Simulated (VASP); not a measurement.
Here is a VASP 6.6.1 calculation.

Contents of INCAR:

```
SYSTEM = ZnCu
PREC = Accurate ; ENCUT = 520
EDIFF = 1E-7 ; ISMEAR = 0
SIGMA = 0.15 ; LREAL = .False.
LASPH = .True. ; NELM = 60
ALGO = Fast ; ISIF = 2
LWAVE = .False. ; LCHARG = .True.
GGA = PS ; LELF = .True.
LVHAR = .True. ; NBANDS = 18
```

KPOINTS

```
regular mesh
0
Gamma
  16 16 16
  0 0 0
```

The input POSCAR:

```
ZnCu
1.0
    2.4715719748      0.0000000000      0.0000000000
    0.0000000000      3.1258116152      0.0000000000
    0.0000000000      0.0000000000      2.9077317351
Zn Cu
1 1
Direct
    0.5000000000      0.5000000000      0.5000000000
    0.0000000000      0.0000000000      0.0000000000
```

Potentials or basis: VASP PAW PBE potentials, release 64 (Zn, Cu).

Run with:

```console
$ cat potpaw_PBE.64/Zn/POTCAR potpaw_PBE.64/Cu/POTCAR > POTCAR
$ mpirun -np 1 vasp_std > vasp.out
```

(1) What does it give for the pressure?

(2) What does it give for the band gap on the k mesh?

## Answers

(1) 18.5 GPa.

(2) zero (an odd number of electrons rules out a gap without spin polarisation).

Caveat: the cell differs from its parent crystal (normal strain along x -0.1500, normal strain along y +0.0750); the stress differs along the axes, from 12 to 30 GPa; the PAW data sets were made with another functional, which shifts forces and pressure a little.

Timing: the PBEsol single point behind this (2 atoms in its input) took 2.8 min on one MPI rank of AMD EPYC 9R45 (Zen 5). The host was shared with other jobs.
